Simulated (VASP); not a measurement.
A run of VASP 6.6.1:

Contents of INCAR:

```
SYSTEM = Si5PdW2
ALGO     = Normal         ! electronic algorithm
EDIFF    = 1E-7           ! SCF threshold, eV
EDIFFG   = -0.025         ! ionic threshold
ENCUT    = 500            ! plane-wave cutoff, eV
GGA      = PE             ! functional
GGA_COMPAT= .FALSE.      
IBRION   = 2              ! ionic algorithm
ISIF     = 3              ! what is computed and relaxed
ISMEAR   = 0              ! smearing method
LASPH    = .TRUE.         ! aspherical terms in the spheres
LCHARG   = .FALSE.        ! write CHGCAR
LREAL    = .FALSE.        ! projectors in reciprocal space
LWAVE    = .FALSE.        ! write WAVECAR
NELM     = 120            ! most SCF steps
NELMIN   = 4            
NSW      = 80             ! ionic steps
PREC     = Accurate       ! precision mode
SIGMA    = 0.2            ! smearing width, eV
```

KPOINTS

```
k-points
0
G
  6 6 2
  0 0 0
```

POSCAR

```
Si5PdW2
1.0
    3.2787806819      0.0661712896     -0.0553643510
    0.0661712896      3.2747765892     -0.0045518346
   -0.1842608917     -0.0151491906     10.6847083565
Si Pd W
5 1 2
Direct
    0.4820440249      0.4728136105      0.8654096620
    0.4944323970      0.4983001255      0.1345601723
    0.5170660285      0.4930159609      0.6206750837
    0.0155742235      0.0078327072      0.4985556729
    0.4856248448      0.4936589820      0.3679622121
   -0.0042180991      0.0236125980      0.0057906274
    0.0025431303      1.0035592017      0.7357900942
    0.0069334501      0.0072068142      0.2712564754
```

Potentials or basis: VASP PAW PBE potentials, release 64 (Si, Pd, W_sv).

Launch:

```console
$ cat potpaw_PBE.64/Si/POTCAR potpaw_PBE.64/Pd/POTCAR potpaw_PBE.64/W_sv/POTCAR > POTCAR
$ mpirun -np 1 vasp_std > vasp.out
```

Hardware: 1 thread of Oxide Virtual Turin-like Processor, on a shared host.

How long does it take, and how much memory?

It took 21 min on 1 thread of Oxide Virtual Turin-like Processor, with other jobs on the host, peak memory 0.27 GiB. Counts: scf iterations 221, k points 40, ion steps 23.
